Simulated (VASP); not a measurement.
# Mo2N in VASP: notebook

Runs on Mo2N. Level: PBE+D3(BJ). Tasks: single point.

Program: VASP 6.6.1. These are calculated values, not measurements. Logs are shortened: lines on timing, memory, paths and dates and some standing lists are left out, and cuts for length are marked.

## Step 1: The cell of the first run

The cell holds a slab with vacuum, 3 atoms: a = 2.993 Å, b = 2.993 Å, c = 30.000 Å, α = 90.00°, β = 90.00°, γ = 120.00°.

## Step 2: Single point, PBE+D3(BJ)

INCAR reads:

```
SYSTEM = Mo2N
PREC = Accurate
ENCUT = 520
EDIFF = 1E-6
ISMEAR = 0
SIGMA = 0.1
LREAL = .False.
LASPH = .True.
NELM = 120
ALGO = Normal
ISIF = 2
LWAVE = .False.
LCHARG = .False.
LDIPOL = .True.
IDIPOL = 3
DIPOL = 0.5 0.5 0.500
GGA = PE
IVDW = 12
NBANDS = 24
GGA_COMPAT = .False.
NELMDL = -8
```

KPOINTS reads:

```
Automatic mesh
0
Gamma
  18 18 1
  0 0 0
```

POSCAR reads:

```
Mo2N
1.0
    2.9930000000      0.0000000000      0.0000000000
   -1.4965000000      2.5920140335      0.0000000000
    0.0000000000      0.0000000000     30.0000000000
Mo N
2 1
Direct
    0.3333333333      0.6666666667      0.5437500000
    0.6666666667      0.3333333333      0.4562500000
    0.0000000000      0.0000000000      0.5000000000
```

Potentials or basis: VASP PAW PBE potentials, release 64 (Mo_sv, N).

Launch:

```
> cat potpaw_PBE.64/Mo_sv/POTCAR potpaw_PBE.64/N/POTCAR > POTCAR
> mpirun -np 1 vasp_std > vasp.out
```

OUTCAR:

```text
SYSTEM = Mo2N
   PREC = Accurate
   ENCUT = 520
   EDIFF = 1E-6
   ISMEAR = 0
   LREAL = .False.
   LASPH = .True.
   NELM = 120
   ISIF = 2
   GGA = PE
   IVDW = 12
   NELMDL = -8
 IVDW          = 12

 ion  position               nearest neighbor table
   1  0.333  0.667  0.544-   3 2.17   3 2.17   3 2.17   2 3.14   2 3.14   2 3.14
   2  0.667  0.333  0.456-   3 2.17   3 2.17   3 2.17   1 3.14   1 3.14   1 3.14
   3  0.000  0.000  0.500-   1 2.17   2 2.17   1 2.17   2 2.17   2 2.17   1 2.17

  LATTYP: Found a hexagonal cell.
 ALAT       =     2.9930000000
 C/A-ratio  =    10.0233879051

  Lattice vectors:

 A1 = (   2.9930000000,   0.0000000000,   0.0000000000)
 A2 = (  -1.4965000000,   2.5920140335,   0.0000000000)
 A3 = (   0.0000000000,   0.0000000000,  30.0000000000)

Analysis of symmetry for initial positions (statically):
=====================================================================
 Subroutine PRICEL returns:
 Original cell was already a primitive cell.

 Routine SETGRP: Setting up the symmetry group for a
 hexagonal supercell.

 Subroutine GETGRP returns: Found 12 space group operations
 (whereof 12 operations were pure point group operations)
 out of a pool of 24 trial point group operations.

The static configuration has the point symmetry D_3d.

Analysis of symmetry for dynamics (positions and initial velocities):
=====================================================================
 Subroutine PRICEL returns:
 Original cell was already a primitive cell.

 Routine SETGRP: Setting up the symmetry group for a
 hexagonal supercell.

 Subroutine GETGRP returns: Found 12 space group operations
 (whereof 12 operations were pure point group operations)
 out of a pool of 24 trial point group operations.

The dynamic configuration has the point symmetry D_3d.

 Subroutine INISYM returns: Found 12 space group operations
 (whereof 12 operations are pure point group operations),
 and found     1 'primitive' translations

----------------------------------------------------------------------------------------

                                     Primitive cell

  volume of cell :     232.7369

  direct lattice vectors                    reciprocal lattice vectors
     2.993000000  0.000000000  0.000000000     0.334112930  0.192900190  0.000000000
    -1.496500000  2.592014033  0.000000000     0.000000000  0.385800380  0.000000000
     0.000000000  0.000000000 30.000000000     0.000000000  0.000000000  0.033333333

[... 91 lines left out ...]
   ISIF   =      2    stress and relaxation
   ISYM   =      2    0-nonsym 1-usesym 2-fastsym
   POTIM  = 0.5000    time-step for ionic-motion
   TEBEG  =    0.0;   TEEND  =   0.0 temperature during run
   PSTRESS=    0.0 pullay stress
   NELECT =      33.0000    total number of electrons
   NUPDOWN=      -1.0000    fix difference up-down
   EMIN   =  10.00;   EMAX   =-10.00  energy-range for DOS
   EFERMI =   0.00;   METHOD = LEGACY
   ISMEAR =     0;   SIGMA  =   0.10  broadening in eV -4-tet -1-fermi 0-gaus
   EFERMI_NEDOS =   21; number of points for ismear=-14 and -15
   IALGO  =     38    algorithm
   IMIX   =      4    mixing-type and parameters
     AMIX     =   0.40;   BMIX     =  1.00
     AMIX_MAG =   1.60;   BMIX_MAG =  1.00
  volume/ion in A,a.u.               =      77.58       523.53
  Fermi-wavevector in a.u.,A,eV,Ry     =   0.853672  1.613206  9.915326  0.728756
  Thomas-Fermi vector in A             =   1.970151
   LORBIT       =      0    0 simple, 1 ext, 2 COOP (PROOUT), +10 PAW based schemes
   GGA     = PE    functional components
   LHFCALC =     F    Hartree Fock is set to
   AEXX    =    0.0000 exact exchange contribution
   IVDW    =    12    specifies the selected vdW correction
   LEPSILON=     F    determine dielectric tensor
   LRPA    =     F    only Hartree local field effects (RPA)
 non-spin polarized calculation
 Gauss-broadening in eV      SIGMA  =   0.10
  energy-cutoff  :      520.00
  volume of cell :      232.74
 maximum number of plane-waves:      6363
 NGX is ok and might be reduce to    24
   NGX = 11   NGY = 11   NGZ =111

 dipolmoment           0.000000      0.000000     -0.000000 electrons x Angstroem

 number of electron      32.9999999 magnetization

 dipolmoment           0.000000      0.000000      0.000000 electrons x Angstroem

 Free energy of the ion-electron system (eV)
  ---------------------------------------------------
  ext. energy  EPLUGINS =         0.00000000
  ---------------------------------------------------
  free energy    TOTEN  =       -27.67009524 eV

  energy without entropy =      -27.65824342  energy(sigma->0) =      -27.66416933

 E-fermi :  -2.0629     XC(G=0):  -2.8907

 val. band max:       -2.0644477444   @ k =   0.1111  -0.0000   0.0000
 cond. band min:      -2.0475058447   @ k =   0.5000  -0.0000   0.0000
 fundamental gap:      0.0169418996
 Fermi energy:        -2.0628666922

 k-point     1 :       0.0000    0.0000    0.0000
  band No.  band energies     occupation
      1     -63.7165      2.00000
      2     -63.6807      2.00000
      3     -38.1115      2.00000
      4     -37.7713      2.00000
      5     -37.3970      2.00000
      6     -37.3970      2.00000
[... 637 lines left out ...]
     23       3.3345      0.00000
     24       4.3007      0.00000

 [... further k-points ...]

------------------------ aborting loop because EDIFF is reached ----------------------------------------

 vacuum level on the upper side and lower side of the slab       (xc-potential included)        -0.009        -0.009

 Edisp (eV)   -0.88731

 E8    (eV) :    -0.4100

  FORCE on cell =-STRESS in cart. coord.  units (eV):
  Direction    XX          YY          ZZ          XY          YZ          ZX
  --------------------------------------------------------------------------------------
  -------------------------------------------------------------------------------------
  Total      -7.97998    -7.97998    -3.25058     0.00000     0.00000    -0.00000
  in kB     -54.93472   -54.93472   -22.37721     0.00000     0.00000    -0.00000
  external pressure =      -44.08 kB  Pullay stress =        0.00 kB

 VOLUME and BASIS-vectors are now :
 -----------------------------------------------------------------------------
  energy-cutoff  :      520.00
  volume of cell :      232.74
      direct lattice vectors                 reciprocal lattice vectors
     2.993000000  0.000000000  0.000000000     0.334112930  0.192900190  0.000000000
    -1.496500000  2.592014033  0.000000000     0.000000000  0.385800380  0.000000000
     0.000000000  0.000000000 30.000000000     0.000000000  0.000000000  0.033333333

 POSITION                                       TOTAL-FORCE (eV/Angst)
 -----------------------------------------------------------------------------------
     -0.00000      1.72801     16.31250         0.000000      0.000000     -1.227804
      1.49650      0.86400     13.68750        -0.000000      0.000000      1.227804
      0.00000      0.00000     15.00000         0.000000      0.000000      0.000000
 -----------------------------------------------------------------------------------
    total drift:                                0.000000      0.000000      0.000000

  FREE ENERGIE OF THE ION-ELECTRON SYSTEM (eV)
  ---------------------------------------------------
  free  energy   TOTEN  =       -28.5574073854 eV

  energy  without entropy=      -28.5455555602  energy(sigma->0) =      -28.55148147

 vacuum level on the upper side and lower side of the slab         2.831         2.831
```

Wall time 2.7 min (1 thread of Intel Xeon 6975P-C (Granite Rapids), shared host); peak memory 0.46 GiB.

What came out:

```yaml
Free_energy: -28.5574 eV
Largest_force: 1.228 eV/Å
Band_gap_on_the_k_mesh: zero (an odd number of electrons rules out a gap without spin polarisation)
Dispersion_energy_per_atom: -0.296 eV
```

Forces in eV/Å, atoms in the order of the input:
```
Mo   0.000  0.000 -1.228
Mo   0.000  0.000  1.228
N    0.000  0.000  0.000
```

Levels at points of the mesh, in eV from the Fermi level:
| k point | band 14 | band 15 | band 16 | band 17 | band 18 | band 19 |
| --- | --- | --- | --- | --- | --- | --- |
| (0.00, 0.00, 0.00) | -1.17 | -1.17 | -1.07 | -0.70 | 0.22 | 0.22 |
| (0.50, 0.00, 0.00) | -0.85 | -0.66 | 0.02 | 0.77 | 0.80 | 1.36 |

## Step 3: Single point, PBE+D3(BJ)

INCAR reads:

```
SYSTEM = Mo2N
PREC     = Accurate       ! precision mode
ENCUT    = 520            ! plane-wave cutoff, eV
EDIFF    = 1E-6           ! SCF threshold, eV
ISMEAR   = 0              ! smearing method
SIGMA    = 0.1            ! smearing width, eV
LREAL    = .FALSE.        ! projectors in reciprocal space
LASPH    = .TRUE.         ! aspherical terms in the spheres
NELM     = 120            ! most SCF steps
ALGO     = Normal         ! electronic algorithm
ISIF     = 2              ! what is computed and relaxed
LWAVE    = .FALSE.        ! write WAVECAR
LCHARG   = .TRUE.         ! write CHGCAR
LDIPOL   = .TRUE.       
IDIPOL   = 3            
DIPOL    = 0.5 0.5 0.500
GGA      = PE             ! functional
IVDW     = 12             ! dispersion correction
LELF     = .TRUE.         ! ELF
LVHAR    = .TRUE.       
LVACPOTAV= .TRUE.       
NBANDS   = 24             ! bands
GGA_COMPAT= .FALSE.      
NELMDL   = -8
```

KPOINTS reads:

```
regular mesh
0
G
  18 18 1
  0 0 0
```

POSCAR reads:

```
Mo2N
1.0
    2.9930000000      0.0000000000      0.0000000000
   -1.4965000000      2.5920140335      0.0000000000
    0.0000000000      0.0000000000     30.0000000000
Mo N
2 1
Direct
    0.3333333333      0.6666666667      0.5470166667
    0.6666666667      0.3333333333      0.4529833333
    0.0000000000      0.0000000000      0.5000000000
```

Potentials or basis: VASP PAW PBE potentials, release 64 (Mo_sv, N).

Launch:

```
> cat potpaw_PBE.64/Mo_sv/POTCAR potpaw_PBE.64/N/POTCAR > POTCAR
> mpirun -np 1 vasp_std > vasp.out
```

Wall time 2.8 min (1 thread of Intel Xeon 6975P-C (Granite Rapids), shared host); peak memory 0.46 GiB.

Results (log left out):

| Quantity | Value |
| --- | --- |
| Free energy | -28.2202 eV |
| Largest force | 2.107 eV/Å |
| Band gap on the k mesh | zero (an odd number of electrons rules out a gap without spin polarisation) |
| Dispersion energy per atom | -0.289 eV |

Forces on the atoms (eV/Å):
```
Mo   0.000  0.000 -2.107
Mo   0.000  0.000  2.107
N    0.000  0.000  0.000
```

Levels at points of the mesh, in eV from the Fermi level:
```csv
k point,band 12,band 13,band 14,band 15,band 16,band 17,band 18,band 19,band 20,band 21
"(0.00, 0.00, 0.00)",-4.42,-3.30,-1.01,-1.01,-0.94,-0.67,-0.07,0.33,0.33,0.45
"(0.50, 0.00, 0.00)",-4.86,-3.66,-1.23,-0.71,0.04,0.68,0.69,1.51,2.07,2.50
```
